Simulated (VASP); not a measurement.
Runs of VASP 6.6.1 on B. The structure is that of space group Pm-3n (No. 223), or close to it. The cells are those of the table. The cell was generated, and may not be a known phase.

```tsv
task	cell	k mesh	cutoff (eV)	gap on the mesh (eV)	pressure (GPa)	relaxed volume (Å³/atom)
single point	a = 3.415 Å, 6 atoms	4 × 4 × 4	520	none	-0.1	-
relaxation of cell and atoms	relaxed from a = 3.415 Å, 6 atoms	6 × 6 × 6	600	none	0.0	(a)
single point	a = 3.441 Å, 6 atoms	6 × 6 × 6	520	none	0.0	-
single point	a = 3.782 Å, 6 atoms	4 × 4 × 4	520	none	-36.7	-
relaxation of cell and atoms	relaxed from a = 3.782 Å, 6 atoms	4 × 4 × 4	600	none	0.2	6.63
```

Alike in all rows: level PBE; potentials or basis VASP PAW PBE potentials, release 64 (B); no spin polarisation; smearing gaussian 0.1 eV.

Task: Fill in the values left out.

Result: (a) 6.79.

Caveats: some runs use coarse meshes; the volume moved by over 15 % at a fixed basis, so the end points are rough (at least some runs).

A gap of «none» marks levels without a gap at the run's occupations.

Wall time of the runs with 6 atoms in the input: PBE single point (3 runs), 4.3 to 5.9 s each; PBE cell relaxation (2 runs), 8 to 11 s each. They ran on one MPI rank of Intel Xeon 6975P-C (Granite Rapids). Each time covers all that its run computed. The hosts were shared with other jobs, which can slow a run.
